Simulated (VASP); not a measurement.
# SnO2 in VASP: single point with PBE+D3(BJ)

Aim: the single point of SnO2 with PBE+D3(BJ).

Everything below comes from runs of VASP 6.6.1. Logs are shortened: lines on timing, memory, paths and dates and some standing lists are left out, and cuts for length are marked.

### Step 1. The cell of the first run

The cell holds a slab with vacuum, 6 atoms: a = 3.090 Å, b = 3.090 Å, c = 22.421 Å, α = 90.00°, β = 90.00°, γ = 120.00°.

### Step 2. Single point, PBE+D3(BJ) (layers slid over each other)

INCAR

```
  PREC = Accurate
  ENCUT = 520
  EDIFF = 1E-6
  ISMEAR = 0
  SIGMA = 0.05
  LREAL = F
  LASPH = T
  NELM = 120
  ALGO = Normal
  ISIF = 2
  LWAVE = F
  LCHARG = T
  LDIPOL = T
  IDIPOL = 3
  DIPOL = 0.5 0.5 0.371
  GGA = PE
  IVDW = 12
  LELF = T
  LVHAR = T
  LVACPOTAV = T
  NBANDS = 35
  GGA_COMPAT = F
  NELMDL = -8
```

KPOINTS

```
regular mesh
0
Gamma
  9 9 1
```

POSCAR

```
SnO2
1.0
    3.0899080686      0.0000000000      0.0000000000
   -1.5449540343      2.6759388827      0.0000000000
    0.0000000000      0.0000000000     22.4214607360
Sn O
2 4
Direct
    0.0000000000      0.0000000000      0.2555750159
    1.1666666667      1.6666666667      0.4857442466
    0.3333333333      0.6666666667      0.3104494596
    0.3333333333      0.6666666667      0.2007005722
    0.8333333333      1.0000000000      0.5406186902
    0.8333333333      1.0000000000      0.4308698029
```

Potentials or basis: VASP PAW PBE potentials, release 64 (Sn_d, O).

The run is started by

```
cat potpaw_PBE.64/Sn_d/POTCAR potpaw_PBE.64/O/POTCAR > POTCAR
mpirun -np 1 vasp_std > vasp.out
```

OUTCAR:

```text
PREC = Accurate
   ENCUT = 520
   EDIFF = 1E-6
   ISMEAR = 0
   LREAL = F
   LASPH = T
   NELM = 120
   ISIF = 2
   GGA = PE
   IVDW = 12
   NELMDL = -8
 IVDW          = 12

 ion  position               nearest neighbor table
   1  0.000  0.000  0.256-   3 2.17   4 2.17   3 2.17   4 2.17   3 2.17   4 2.17
   2  0.167  0.667  0.486-   5 2.17   5 2.17   5 2.17   6 2.17   6 2.17   6 2.17
   3  0.333  0.667  0.310-   1 2.17   1 2.17   1 2.17
   4  0.333  0.667  0.201-   1 2.17   1 2.17   1 2.17
   5  0.833  0.000  0.541-   2 2.17   2 2.17   2 2.17
   6  0.833  0.000  0.431-   2 2.17   2 2.17   2 2.17

  LATTYP: Found a hexagonal cell.
 ALAT       =     3.0899080686
 C/A-ratio  =     7.2563520461

  Lattice vectors:

 A1 = (   3.0899080686,   0.0000000000,   0.0000000000)
 A2 = (  -1.5449540343,   2.6759388827,   0.0000000000)
 A3 = (   0.0000000000,   0.0000000000,  22.4214607360)

Analysis of symmetry for initial positions (statically):
=====================================================================
 Subroutine PRICEL returns:
 Original cell was already a primitive cell.

 Routine SETGRP: Setting up the symmetry group for a
 hexagonal supercell.

 Subroutine GETGRP returns: Found  2 space group operations
 (whereof  1 operations were pure point group operations)
 out of a pool of 24 trial point group operations.

The static configuration has the point symmetry C_1 .
 The point group associated with its full space group is S_2 .

Analysis of symmetry for dynamics (positions and initial velocities):
=====================================================================
 Subroutine PRICEL returns:
 Original cell was already a primitive cell.

 Routine SETGRP: Setting up the symmetry group for a
 hexagonal supercell.

 Subroutine GETGRP returns: Found  2 space group operations
 (whereof  1 operations were pure point group operations)
 out of a pool of 24 trial point group operations.

The dynamic configuration has the point symmetry C_1 .
 The point group associated with its full space group is S_2 .

 Subroutine INISYM returns: Found  2 space group operations
 (whereof  1 operations are pure point group operations),
 and found     1 'primitive' translations

----------------------------------------------------------------------------------------

                                     Primitive cell

  volume of cell :     185.3897

  direct lattice vectors                    reciprocal lattice vectors
     3.089908069  0.000000000  0.000000000     0.323634224  0.186850306  0.000000000
    -1.544954034  2.675938883  0.000000000     0.000000000  0.373700613  0.000000000
     0.000000000  0.000000000 22.421460736     0.000000000  0.000000000  0.044600127

  length of vectors
     3.089908069  3.089908069 22.421460736     0.373700613  0.373700613  0.044600127

  position of ions in fractional coordinates (direct lattice)
     0.000000000  0.000000000  0.255575016
     0.166666667  0.666666667  0.485744247
     0.333333333  0.666666667  0.310449460
     0.333333333  0.666666667  0.200700572
     0.833333333  0.000000000  0.540618690
     0.833333333  0.000000000  0.430869803

  ion indices of the primitive-cell ions
   primitive index   ion index
                 1           1
                 2           2
                 3           3
                 4           4
                 5           5
                 6           6

----------------------------------------------------------------------------------------

 KPOINTS: regular mesh

Automatic generation of k-mesh.
 Grid dimensions read from file:
 generate k-points for:    9    9    1

 Generating k-lattice:

  Cartesian coordinates                     Fractional coordinates (reciprocal lattice)
     0.035959358  0.020761145  0.000000000     0.111111111  0.000000000  0.000000000
     0.000000000  0.041522290  0.000000000     0.000000000  0.111111111  0.000000000
     0.000000000  0.000000000  0.044600127     0.000000000  0.000000000  1.000000000

  Length of vectors
     0.041522290  0.041522290  0.044600127

  Shift w.r.t. Gamma in fractional coordinates (k-lattice)
     0.000000000  0.000000000  0.000000000

 Subroutine IBZKPT returns following result:
 ===========================================

 Found     41 irreducible k-points:

 Following reciprocal coordinates:
            Coordinates               Weight
  0.000000  0.000000  0.000000      1.000000
  0.111111  0.000000  0.000000      2.000000
  0.000000  0.111111  0.000000      2.000000
 -0.111111  0.111111  0.000000      2.000000
  0.222222  0.000000  0.000000      2.000000
  0.000000  0.222222  0.000000      2.000000
[... 16 lines left out ...]
  0.333333  0.111111  0.000000      2.000000
 -0.111111  0.444444  0.000000      2.000000
 [... further k-points ...]
   k-points           NKPTS =     41   k-points in BZ     NKDIM =     41   number of bands    NBANDS=     35
   number of dos      NEDOS =    301   number of ions     NIONS =      6
   total plane-waves  NPLWV =  96768
   dimension x,y,z NGX =    24 NGY =   24 NGZ =  168
   dimension x,y,z NGXF=    48 NGYF=   48 NGZF=  336
   ions per type =               2   4
   NGX,Y,Z   is equivalent  to a cutoff of  12.91, 12.91, 12.46 a.u.
   NGXF,Y,Z  is equivalent  to a cutoff of  25.83, 25.83, 24.91 a.u.
 SYSTEM =  unknown system
   PREC   = accura    normal or accurate (medium, high low for compatibility)
   ISTART =      0    job   : 0-new  1-cont  2-samecut
   ICHARG =      2    charge: 1-file 2-atom 10-const
   ISPIN  =      1    spin polarized calculation?
   LNONCOLLINEAR =      F non collinear calculations
   LSORBIT =      F    spin-orbit coupling
   LASPH  =      T    aspherical Exc in radial PAW
   ENCUT  =  520.0 eV  38.22 Ry    6.18 a.u.   5.75  5.75 41.69*2*pi/ulx,y,z
   NELM   =    120;   NELMIN=  2; NELMDL= -8     # of ELM steps
   EDIFF  = 0.1E-05   stopping-criterion for ELM
   LREAL  =      F    real-space projection
[... 7 lines left out ...]
   TEBEG  =    0.0;   TEEND  =   0.0 temperature during run
   PSTRESS=    0.0 pullay stress
   NELECT =      52.0000    total number of electrons
   NUPDOWN=      -1.0000    fix difference up-down
   EMIN   =  10.00;   EMAX   =-10.00  energy-range for DOS
   EFERMI =   0.00;   METHOD = LEGACY
   ISMEAR =     0;   SIGMA  =   0.05  broadening in eV -4-tet -1-fermi 0-gaus
   EFERMI_NEDOS =   21; number of points for ismear=-14 and -15
   IALGO  =     38    algorithm
   IMIX   =      4    mixing-type and parameters
     AMIX     =   0.40;   BMIX     =  1.00
     AMIX_MAG =   1.60;   BMIX_MAG =  1.00
  volume/ion in A,a.u.               =      30.90       208.51
  Fermi-wavevector in a.u.,A,eV,Ry     =   1.071636  2.025099 15.624988  1.148404
  Thomas-Fermi vector in A             =   2.207382
   LORBIT       =      0    0 simple, 1 ext, 2 COOP (PROOUT), +10 PAW based schemes
   GGA     = PE    functional components
   LHFCALC =     F    Hartree Fock is set to
   AEXX    =    0.0000 exact exchange contribution
   IVDW    =    12    specifies the selected vdW correction
   LEPSILON=     F    determine dielectric tensor
   LRPA    =     F    only Hartree local field effects (RPA)
 non-spin polarized calculation
 Gauss-broadening in eV      SIGMA  =   0.05
  energy-cutoff  :      520.00
  volume of cell :      185.39
 maximum number of plane-waves:      5018
   NGX = 11   NGY = 11   NGZ = 83

 dipolmoment           0.000000      0.000000     -0.000003 electrons x Angstroem

 number of electron      52.0000006 magnetization

 dipolmoment           0.000000      0.000000      0.000000 electrons x Angstroem

 Free energy of the ion-electron system (eV)
  ---------------------------------------------------
  ext. energy  EPLUGINS =         0.00000000
  ---------------------------------------------------
  free energy    TOTEN  =       -33.44027298 eV

  energy without entropy =      -33.44027297  energy(sigma->0) =      -33.44027298

 E-fermi :  -2.4742     XC(G=0):  -5.0273

 val. band max:       -2.6727106698   @ k =   0.4444   0.4444   0.0000
 cond. band min:      -2.2818572078   @ k =   0.0000   0.0000   0.0000
 fundamental gap:      0.3908534620
 Fermi energy:        -2.4742473172

 k-point     1 :       0.0000    0.0000    0.0000
  band No.  band energies     occupation
      1     -23.5316      2.00000
      2     -23.5316      2.00000
      3     -23.5316      2.00000
      4     -23.5315      2.00000
      5     -23.4675      2.00000
      6     -23.4674      2.00000
[... 27 lines left out ...]
     34       7.7313      0.00000
     35       8.3256      0.00000

 k-point     2 :       0.1111    0.0000    0.0000
  band No.  band energies     occupation
      1     -23.6000      2.00000
      2     -23.5996      2.00000
      3     -23.4926      2.00000
      4     -23.4926      2.00000
      5     -23.4095      2.00000
      6     -23.4095      2.00000
[... 27 lines left out ...]
     34       6.8386      0.00000
     35       6.8884      0.00000

 k-point     3 :       0.0000    0.1111    0.0000
  band No.  band energies     occupation
      1     -23.6001      2.00000
      2     -23.5998      2.00000
      3     -23.4925      2.00000
      4     -23.4925      2.00000
      5     -23.4094      2.00000
      6     -23.4094      2.00000
[... 27 lines left out ...]
     34       6.8361      0.00000
     35       6.8908      0.00000

 k-point     4 :      -0.1111    0.1111    0.0000
  band No.  band energies     occupation
      1     -23.6002      2.00000
      2     -23.5998      2.00000
      3     -23.4925      2.00000
      4     -23.4925      2.00000
      5     -23.4094      2.00000
      6     -23.4093      2.00000
[... 27 lines left out ...]
     34       6.8354      0.00000
     35       6.8900      0.00000

 k-point     5 :       0.2222    0.0000    0.0000
  band No.  band energies     occupation
      1     -23.7219      2.00000
      2     -23.7211      2.00000
      3     -23.4662      2.00000
      4     -23.4645      2.00000
      5     -23.3922      2.00000
      6     -23.3922      2.00000
[... 638 lines left out ...]
 k-point    22 :       0.3333   -0.1111    0.0000
  band No.  band energies     occupation
      1     -23.7698      2.00000
      2     -23.7689      2.00000
      3     -23.5779      2.00000
      4     -23.5759      2.00000
      5     -23.3770      2.00000
      6     -23.3769      2.00000
[... 27 lines left out ...]
     34       7.0923      0.00000
     35       7.5768      0.00000

 k-point    23 :       0.3333    0.1111    0.0000
  band No.  band energies     occupation
      1     -23.8526      2.00000
      2     -23.8521      2.00000
      3     -23.7065      2.00000
      4     -23.7050      2.00000
      5     -23.2812      2.00000
      6     -23.2811      2.00000
[... 27 lines left out ...]
     34       7.4721      0.00000
     35       8.6204      0.00000

 k-point    24 :      -0.1111    0.4444    0.0000
  band No.  band energies     occupation
      1     -23.8530      2.00000
      2     -23.8521      2.00000
      3     -23.7062      2.00000
      4     -23.7048      2.00000
      5     -23.2815      2.00000
      6     -23.2814      2.00000
[... 27 lines left out ...]
     34       7.4919      0.00000
     35       8.6257      0.00000

 [... further k-points ...]

------------------------ aborting loop because EDIFF is reached ----------------------------------------

 Edisp (eV)   -0.90256

 E8    (eV) :    -0.3671

  FORCE on cell =-STRESS in cart. coord.  units (eV):
  Direction    XX          YY          ZZ          XY          YZ          ZX
  --------------------------------------------------------------------------------------
  -------------------------------------------------------------------------------------
  Total       0.34762     0.37252    -0.05537     0.06820     0.02862     0.08347
  in kB       3.00417     3.21941    -0.47853     0.58937     0.24734     0.72139
  external pressure =        1.92 kB  Pullay stress =        0.00 kB

 VOLUME and BASIS-vectors are now :
 -----------------------------------------------------------------------------
  energy-cutoff  :      520.00
  volume of cell :      185.39
      direct lattice vectors                 reciprocal lattice vectors
     3.089908069  0.000000000  0.000000000     0.323634224  0.186850306  0.000000000
    -1.544954034  2.675938883  0.000000000     0.000000000  0.373700613  0.000000000
     0.000000000  0.000000000 22.421460736     0.000000000  0.000000000  0.044600127

 POSITION                                       TOTAL-FORCE (eV/Angst)
 -----------------------------------------------------------------------------------
      0.00000      0.00000      5.73037        -0.005324      0.000856      0.054153
     -0.51498      1.78396     10.89110         0.005324     -0.000856     -0.054153
     -0.00000      1.78396      6.96073        -0.032135     -0.018909      0.039686
     -0.00000      1.78396      4.50000         0.004060      0.002372     -0.057755
      2.57492      0.00000     12.12146        -0.004060     -0.002372      0.057755
      2.57492      0.00000      9.66073         0.032135      0.018909     -0.039686
 -----------------------------------------------------------------------------------
    total drift:                                0.000001     -0.000000     -0.000131

  FREE ENERGIE OF THE ION-ELECTRON SYSTEM (eV)
  ---------------------------------------------------
  free  energy   TOTEN  =       -34.3428331466 eV

  energy  without entropy=      -34.3428331463  energy(sigma->0) =      -34.34283315

 vacuum level on the upper side and lower side of the slab         5.706         5.706
```

Wall time 13 min (1 thread of Oxide Virtual Turin-like, shared host); peak memory 0.39 GiB.

Results:

- Free energy: -34.3428 eV
- Largest force: 0.058 eV/Å
- Band gap on the k mesh: 0.39 eV (least direct gap 0.94 eV)
- Dispersion energy per atom: -0.150 eV

Forces on the atoms (eV/Å):
```
Sn  -0.005  0.001  0.054
Sn   0.005 -0.001 -0.054
O   -0.032 -0.019  0.040
O    0.004  0.002 -0.058
O   -0.004 -0.002  0.058
O    0.032  0.019 -0.040
```

Caveat: the cell differs from its parent crystal (layers slid over each other); semilocal functionals underestimate gaps, and a narrow one can read as zero; spin-orbit coupling is left out, which moves the levels of the heavy elements.
